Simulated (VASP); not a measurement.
# MgO (I4/mmm) in VASP: a series of runs

MgO is run at these levels: r2SCAN; tasks: single point.

All numbers are computed with VASP 6.6.1; they aren't measurements. Logs are shortened: lines on timing, memory, paths and dates and some standing lists are left out, and cuts for length are marked.

## (1) The cell of the first run

Symmetry: I4/mmm, No. 139, tetragonal system. The conventional cell has a = 2.973 Å, b = 2.973 Å, c = 3.952 Å, α = 90.00°, β = 90.00°, γ = 90.00°. Within 2.6 Å of Mg (site symmetry 4/mmm) lie 6 O at 1.98 to 2.10 Å. O (site symmetry 4/mmm) has 6 Mg at 1.98 to 2.10 Å within 2.6 Å.

## (2) Single point, r2SCAN (strain -0.0600 x Voigt [0, 0, 1, 0, 0, 0])

Contents of POSCAR:

```
MgO
1.0
    0.0000000000      2.1021086852      1.9759821641
    2.1021086852      0.0000000000      1.9759821641
    2.1021086852      2.1021086852      0.0000000000
Mg O
1 1
Direct
    0.0000000000      0.0000000000      0.0000000000
    0.5000000000      0.5000000000      0.5000000000
```

Contents of INCAR.step1:

```
  PREC = Accurate
  ENCUT = 920
  ISMEAR = 0
  SIGMA = 0.05
  LREAL = False
  LASPH = True
  NELM = 120
  NBANDS = 15
  GGA = PE
  ALGO = Normal
  EDIFF = 1E-5
  LWAVE = True
  LCHARG = False
  GGA_COMPAT = False
```

Contents of INCAR.step2:

```
  PREC = Accurate
  ENCUT = 920
  EDIFF = 1E-6
  ISMEAR = 0
  SIGMA = 0.05
  LREAL = False
  LASPH = True
  NELM = 120
  ALGO = Normal
  ISIF = 2
  LWAVE = False
  LCHARG = False
  METAGGA = R2SCAN
  LMIXTAU = True
  NBANDS = 15
  ISTART = 1
  GGA_COMPAT = False
```

Contents of KPOINTS:

```
regular mesh
0
Gamma
  10 10 10
```

Potentials or basis: VASP PAW PBE potentials, release 64 (Mg_sv, O).

Command:

```bash
cat potpaw_PBE.64/Mg_sv/POTCAR potpaw_PBE.64/O/POTCAR > POTCAR
cp INCAR.step1 INCAR
mpirun -np 1 vasp_std > vasp.out
cp INCAR.step2 INCAR
mpirun -np 1 vasp_std > vasp.out
```

OUTCAR:

```text
PREC = Accurate
   ENCUT = 920
   EDIFF = 1E-6
   ISMEAR = 0
   LREAL = False
   LASPH = True
   NELM = 120
   ISIF = 2
   METAGGA = R2SCAN
   ISTART = 1

 ion  position               nearest neighbor table
   1  0.000  0.000  0.000-   2 1.98   2 1.98   2 2.10   2 2.10   2 2.10   2 2.10
   2  0.500  0.500  0.500-   1 1.98   1 1.98   1 2.10   1 2.10   1 2.10   1 2.10

  LATTYP: Found a body centered tetragonal cell.
 ALAT       =     2.9728306122
 C/A-ratio  =     1.3293607486

  Lattice vectors:

 A1 = (   0.0000000000,  -2.1021086852,  -1.9759821641)
 A2 = (   0.0000000000,   2.1021086852,  -1.9759821641)
 A3 = (   2.1021086852,   0.0000000000,   1.9759821641)

Analysis of symmetry for initial positions (statically):
=====================================================================
 Subroutine PRICEL returns:
 Original cell was already a primitive cell.

 Routine SETGRP: Setting up the symmetry group for a
 body centered tetragonal supercell.

 Subroutine GETGRP returns: Found 16 space group operations
 (whereof 16 operations were pure point group operations)
 out of a pool of 16 trial point group operations.

The static configuration has the point symmetry D_4h.

Analysis of symmetry for dynamics (positions and initial velocities):
=====================================================================
 Subroutine PRICEL returns:
 Original cell was already a primitive cell.

 Routine SETGRP: Setting up the symmetry group for a
 body centered tetragonal supercell.

 Subroutine GETGRP returns: Found 16 space group operations
 (whereof 16 operations were pure point group operations)
 out of a pool of 16 trial point group operations.

The dynamic configuration has the point symmetry D_4h.

 Subroutine INISYM returns: Found 16 space group operations
 (whereof 16 operations are pure point group operations),
 and found     1 'primitive' translations

----------------------------------------------------------------------------------------

                                     Primitive cell

  volume of cell :      17.4632

  direct lattice vectors                    reciprocal lattice vectors
     0.000000000  2.102108685  1.975982164    -0.237856398  0.237856398  0.253038721
     2.102108685  0.000000000  1.975982164     0.237856398 -0.237856398  0.253038721
     2.102108685  2.102108685  0.000000000     0.237856398  0.237856398 -0.253038721

  length of vectors
     2.885024512  2.885024512  2.972830612     0.420927460  0.420927460  0.420927460

  position of ions in fractional coordinates (direct lattice)
     0.000000000  0.000000000  0.000000000
     0.500000000  0.500000000  0.500000000

  ion indices of the primitive-cell ions
[... 90 lines left out ...]
   ISMEAR =     0;   SIGMA  =   0.05  broadening in eV -4-tet -1-fermi 0-gaus
   EFERMI_NEDOS =   21; number of points for ismear=-14 and -15
   IALGO  =     38    algorithm
   IMIX   =      4    mixing-type and parameters
     AMIX     =   0.40;   BMIX     =  1.00
     AMIX_MAG =   1.60;   BMIX_MAG =  1.00
  volume/ion in A,a.u.               =       8.73        58.92
  Fermi-wavevector in a.u.,A,eV,Ry     =   1.590036  3.004733 34.398460  2.528215
  Thomas-Fermi vector in A             =   2.688793
   LORBIT       =      0    0 simple, 1 ext, 2 COOP (PROOUT), +10 PAW based schemes
   METAGGA = R2SCAN    functional components
   LHFCALC =     F    Hartree Fock is set to
   AEXX    =    0.0000 exact exchange contribution
   IVDW    =     0    specifies the selected vdW correction
   LEPSILON=     F    determine dielectric tensor
   LRPA    =     F    only Hartree local field effects (RPA)
 non-spin polarized calculation
 Gauss-broadening in eV      SIGMA  =   0.05
  energy-cutoff  :      920.00
  volume of cell :       17.46
 maximum number of plane-waves:      1126
 NGX is ok and might be reduce to    30

 number of electron      16.0000003 magnetization

 Free energy of the ion-electron system (eV)
  ---------------------------------------------------
  ext. energy  EPLUGINS =         0.00000000
  ---------------------------------------------------
  free energy    TOTEN  =       -16.06370221 eV

  energy without entropy =      -16.06370221  energy(sigma->0) =      -16.06370221

 E-fermi :   3.3332     XC(G=0): -12.4141

 val. band max:        3.0309355378   @ k =   0.0000   0.0000   0.0000
 cond. band min:       9.3026518892   @ k =   0.0000   0.0000   0.0000
 fundamental gap:      6.2717163514
 Fermi energy:         3.3331874597

 k-point     1 :       0.0000    0.0000    0.0000
  band No.  band energies     occupation
      1     -71.7134      2.00000
      2     -36.8050      2.00000
      3     -36.8050      2.00000
      4     -36.7720      2.00000
      5     -15.5583      2.00000
      6       2.8984      2.00000
      7       3.0309      2.00000
      8       3.0309      2.00000
      9       9.3027      0.00000
     10      20.0720      0.00000
     11      20.0720      0.00000
     12      20.7566      0.00000
     13      24.6160      0.00000
     14      25.3804      0.00000
[... 401 lines left out ...]
      2     -36.8607      2.00000
      3     -36.8384      2.00000
      4     -36.8330      2.00000
      5     -14.0887      2.00000
      6      -0.7502      2.00000
      7       1.4720      2.00000
      8       1.6513      2.00000
      9      13.7561      0.00000
     10      14.5130      0.00000
     11      19.3021      0.00000
     12      23.0172      0.00000
     13      23.3650      0.00000
     14      29.6861      0.00000
     15      33.8311      0.00000

 [... further k-points ...]

------------------------ aborting loop because EDIFF is reached ----------------------------------------

  FORCE on cell =-STRESS in cart. coord.  units (eV):
  Direction    XX          YY          ZZ          XY          YZ          ZX
  --------------------------------------------------------------------------------------
  -------------------------------------------------------------------------------------
  Total        0.7434345      0.7434345      3.0584371      0.0000000     -0.0000000      0.0000000
  in kB       68.2071521     68.2071521    280.5994298      0.0000000     -0.0000000      0.0000000
  external PRESSURE =     139.0045780 kB  Pullay stress =       0.0000000 kB

 VOLUME and BASIS-vectors are now :
 -----------------------------------------------------------------------------
  energy-cutoff  :      920.00
  volume of cell :       17.46
      direct lattice vectors                 reciprocal lattice vectors
     0.000000000  2.102108685  1.975982164    -0.237856398  0.237856398  0.253038721
     2.102108685  0.000000000  1.975982164     0.237856398 -0.237856398  0.253038721
     2.102108685  2.102108685  0.000000000     0.237856398  0.237856398 -0.253038721

 POSITION                                       TOTAL-FORCE (eV/Angst)
 -----------------------------------------------------------------------------------
      0.00000      0.00000      0.00000         0.000000     -0.000000      0.000000
      2.10211      2.10211      1.97598        -0.000000      0.000000     -0.000000
 -----------------------------------------------------------------------------------
    total drift:                                0.000000      0.000000      0.000000

  FREE ENERGIE OF THE ION-ELECTRON SYSTEM (eV)
  ---------------------------------------------------
  free  energy   TOTEN  =       -16.0637022125 eV

  energy  without entropy=      -16.0637022125  energy(sigma->0) =      -16.06370221
```

OUTCAR.step1:

```text
PREC = Accurate
   ENCUT = 920
   ISMEAR = 0
   LREAL = False
   LASPH = True
[... 655 lines left out ...]
      0.00000      0.00000      0.00000        -0.000000      0.000000      0.000000
      2.10211      2.10211      1.97598         0.000000     -0.000000     -0.000000
 -----------------------------------------------------------------------------------
    total drift:                                0.000000      0.000000      0.000000

  FREE ENERGIE OF THE ION-ELECTRON SYSTEM (eV)
  ---------------------------------------------------
  free  energy   TOTEN  =       -11.7403427255 eV

  energy  without entropy=      -11.7403427255  energy(sigma->0) =      -11.74034273
```

It took 4.4 min on 1 thread of Intel Xeon Platinum 8259CL at 2.50GHz (Skylake/Cascade Lake), shared host; peak memory 0.2 GiB.

What came out:

```yaml
Free_energy: -16.0637 eV
Pressure: 13.9 GPa
Band_gap_on_the_k_mesh: 6.27 eV
```

Levels at points of the mesh, in eV from the valence-band top:
```tsv
k point	band 5	band 6	band 7	band 8	band 9	band 10	band 11	band 12
(0.00, 0.00, 0.00)	-18.59	-0.13	0.00	0.00	6.27	17.04	17.04	17.73
(0.50, 0.00, 0.00)	-17.12	-4.95	-0.88	-0.74	9.22	14.57	17.47	19.09
(0.50, 0.50, 0.00)	-16.80	-4.20	-1.70	-1.70	9.64	11.86	15.60	21.05
(0.50, 0.00, 0.50)	-16.97	-4.48	-1.58	-1.21	10.37	11.94	14.76	21.14
```

Caveat: the cell differs from its parent crystal (strain -0.0600 x Voigt [0, 0, 1, 0, 0, 0]); the stress differs along the axes, from 7 to 28 GPa; the PAW data sets were made with another functional, which shifts forces and pressure a little.

## (3) Single point, r2SCAN (strain -0.0450 x Voigt [0, 0, 1, 0, 0, 0])

Contents of POSCAR:

```
MgO
1.0
    0.0000000000      2.1021086852      2.0075137944
    2.1021086852      0.0000000000      2.0075137944
    2.1021086852      2.1021086852      0.0000000000
Mg O
1 1
Direct
    0.0000000000      0.0000000000      0.0000000000
    0.5000000000      0.5000000000      0.5000000000
```

Contents of INCAR.step1:

```
PREC = Accurate
ENCUT = 920
ISMEAR = 0
SIGMA = 0.05
LREAL = F
LASPH = T
NELM = 120
NBANDS = 15
GGA = PE
ALGO = Normal
EDIFF = 1E-5
LWAVE = T
LCHARG = F
GGA_COMPAT = F
```

Contents of INCAR.step2:

```
PREC = Accurate
ENCUT = 920
EDIFF = 1E-6
ISMEAR = 0
SIGMA = 0.05
LREAL = F
LASPH = T
NELM = 120
ALGO = Normal
ISIF = 2
LWAVE = F
LCHARG = F
METAGGA = R2SCAN
LMIXTAU = T
NBANDS = 15
ISTART = 1
GGA_COMPAT = F
```

KPOINTS is that of step 2.

Potentials or basis: VASP PAW PBE potentials, release 64 (Mg_sv, O).

Command:

```bash
cat potpaw_PBE.64/Mg_sv/POTCAR potpaw_PBE.64/O/POTCAR > POTCAR
cp INCAR.step1 INCAR
mpirun -np 1 vasp_std > vasp.out
cp INCAR.step2 INCAR
mpirun -np 1 vasp_std > vasp.out
```

It took 2.2 min on 1 thread of AMD EPYC 9R45 (Zen 5), shared host; peak memory 0.17 GiB.

The run converged. Its results:

| Quantity | Value |
| --- | --- |
| Free energy | -16.1053 eV |
| Pressure | 9.8 GPa |
| Band gap on the k mesh | 6.13 eV |

Stress tensor (GPa, compression positive):
```
 5.02  0.00  0.00
 0.00  5.02  0.00
 0.00  0.00 19.24
```

Levels at points of the mesh, in eV from the valence-band top:
| k point | band 6 | band 7 | band 8 | band 9 | band 10 | band 11 |
| --- | --- | --- | --- | --- | --- | --- |
| (0.00, 0.00, 0.00) | -0.10 | 0.00 | 0.00 | 6.13 | 17.00 | 17.00 |
| (0.50, 0.00, 0.00) | -4.86 | -0.82 | -0.72 | 9.13 | 14.41 | 17.50 |
| (0.50, 0.50, 0.00) | -4.18 | -1.61 | -1.61 | 9.75 | 11.68 | 15.29 |
| (0.50, 0.00, 0.50) | -4.38 | -1.53 | -1.26 | 10.28 | 11.75 | 14.66 |

Caveat: the cell differs from its parent crystal (strain -0.0450 x Voigt [0, 0, 1, 0, 0, 0]); the stress differs along the axes, from 5 to 19 GPa; the PAW data sets were made with another functional, which shifts forces and pressure a little.
